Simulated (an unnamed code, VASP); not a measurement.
Two plane-wave programs on GaAs2

```
CELL_PARAMETERS angstrom
-3.92941 3.92941 2.41041
3.92941 -3.92941 2.41041
3.92941 3.92941 -2.41041
ATOMIC_POSITIONS crystal
Ga 0.00000 0.00000 0.00000
Ga 0.75000 0.25000 0.50000
As 0.37500 0.57138 0.69638
As 0.32138 0.12500 0.69638
As 0.87500 0.67862 0.30362
As 0.42862 0.62500 0.30362
```

Alike in both runs: functional PBE; k mesh 4 × 4 × 4; occupations gaussian, width 0.2 eV; no spin polarisation.

The unnamed code relaxed the structure, and its values are those at the end. VASP's run is a single point on that final structure, the one shown.

```csv
,VASP,unnamed code
version,VASP 6.6.1,unnamed code
potentials or method,"VASP PAW PBE potentials, release 64 (Ga_d, As)","scalar-relativistic, plane waves, PAW"
plane-wave cutoff (eV),520,420
valence electrons in the cell,46,86
```

|  | VASP | unnamed code | unnamed code less VASP |
| --- | --- | --- | --- |
| gap on the k mesh at the Fermi level (eV) | none | none | - |
| pressure (GPa) | 0.2 | 0.0 | -0.18 |
| rms of the force components (eV/Å) | 0.023 | 0.005 | -0.0186 |

A gap of «none» marks a metal or a gap that the smearing closes. VASP's potentials hold 46 valence electrons a cell and the unnamed code's 86, so a difference there can come from the potentials and not from the codes.

The k mesh is coarse, so the values compare programs but aren't converged.

How long it took:

|  | unnamed code | VASP |
| --- | --- | --- |
| wall time | 33 s | not given |
| run on | 1 thread | 1 core |
| processor | Intel Xeon Platinum 8488C (Sapphire Rapids) | Intel Xeon Platinum 8375C (Ice Lake) |
| launch command | `dft run input.yaml --threads 1 --pin off --max-ram 2560MiB --backend cpu --events-out ev --progress --plain --runs-dir out` | `mpirun -np 1 vasp_std > vasp.out` |

Each time is that of a single run on a host shared with other jobs, which can slow it. The unnamed code's time covers its whole relaxation, of 5 steps. The unnamed code was a development build. These times show the scale of the cost.
